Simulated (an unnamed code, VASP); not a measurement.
Two plane-wave programs on Ti

```
CELL_PARAMETERS angstrom
0.00000 2.09090 1.96910
2.09090 0.00000 1.96910
2.09090 2.09090 0.00000
ATOMIC_POSITIONS crystal
Ti 0.00000 0.00000 0.00000
```

Change from the starting cell: strain +0.030 along x and y, -0.030 along z, atoms carried along.

Alike in both runs: task single point; functional r2SCAN; k mesh 20 × 20 × 20; occupations gaussian, width 0.15 eV; no spin polarisation.

|  | VASP | unnamed code |
| --- | --- | --- |
| version | VASP 6.6.1 | unnamed code |
| potentials or method | VASP PAW PBE potentials, release 64 (Ti_sv) | scalar-relativistic, plane waves, PAW |
| plane-wave cutoff (eV) | 520 | 500 |
| valence electrons in the cell | 12 | 12 |

```tsv
	VASP	unnamed code	unnamed code less VASP
gap on the k mesh at the Fermi level (eV)	none	none	-
pressure (GPa)	1.3	0.9	-0.40
traceless stress, the component that is largest in VASP (GPa)	1.30	1.30	-0.007
```

VASP's potentials were made for PBE, not for r2SCAN. A gap of «none» marks a metal or a gap that the smearing closes. The functional is the same, so the differences come from potentials, cutoffs and numerics.

How long it took:

|  | VASP | unnamed code |
| --- | --- | --- |
| wall time | not given | 15 s |
| run on | 1 core | 1 thread |
| processor | Intel Xeon Platinum 8488C (Sapphire Rapids) | Arm Neoverse V2 |
| launch command | `mpirun -np 1 vasp_std > vasp.out` | `dft run input.yaml --threads 1 --pin off --max-ram 2560MiB --backend cpu --events-out ev --progress --plain --runs-dir out` |

Each run was timed once on a shared host, so it is rough. A run may also have computed things that aren't shown. The unnamed code was a development build.
